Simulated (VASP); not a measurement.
LaBe2:

```
CELL_PARAMETERS angstrom
4.03398 0.00000 0.00000
-2.01699 3.49353 0.00000
0.00000 0.00000 3.15988
ATOMIC_POSITIONS crystal
La 0.00000 0.00000 0.50000
Be 0.33333 0.66667 0.50000
Be 0.66667 0.33333 0.50000
```

The cell was generated, and may not be a known phase.

```yaml
Program: VASP 6.6.1
Task: relaxation of cell and atoms
Functional: PBE
Potentials_or_basis: VASP PAW PBE potentials, release 64 (La, Be)
Cutoff: 600 eV
k_mesh: 6 × 6 × 6
Occupations: gaussian, width 0.2 eV
Spin: no spin polarisation
```

At the start: pressure 36.3 GPa; volume 14.84 Å³/atom.

**Question.** Where does the relaxation end?

**Answer.** Over 6 steps the energy falls by 816.4 meV/atom and the volume is 21.54 Å³/atom (+45.1 %); space group P6/mmm (No. 191, to 0.1 Å) before and after.

Step by step:
| step | energy change (eV) | largest force (eV/Å) | pressure (GPa) | volume (Å³) |
| --- | --- | --- | --- | --- |
| 1 | 0.0000 | 0.0000 | 36.34 | 44.53 |
| 2 | -2.3263 | 0.0000 | -3.77 | 68.81 |
| 3 | -2.4432 | 0.0000 | 0.93 | 62.39 |
| 4 | -2.4446 | 0.0000 | 0.29 | 63.08 |
| 5 | -2.4471 | 0.0000 | 0.14 | 63.53 |
| 6 | -2.4493 | 0.0000 | -0.19 | 64.62 |

Final structure:
```xyz
3
Lattice="4.8126 0.0000 0.0000 -2.4063 4.1679 0.0000 0.0000 0.0000 3.2218" Properties=species:S:1:pos:R:3 pbc="T T T"
La    0.0000    0.0000    1.6109
Be    0.0000    2.7786    1.6109
Be    2.4063    1.3893    1.6109
```

Caveat: the volume moved by over 15 % at a fixed basis, so the end points are rough.

Timing: the PBE cell relaxation behind this (3 atoms in its input) took 93 s on one MPI rank of Intel Xeon 8481C. The command was `mpirun -np 1 vasp_std > vasp.out`. The host was shared with other jobs.
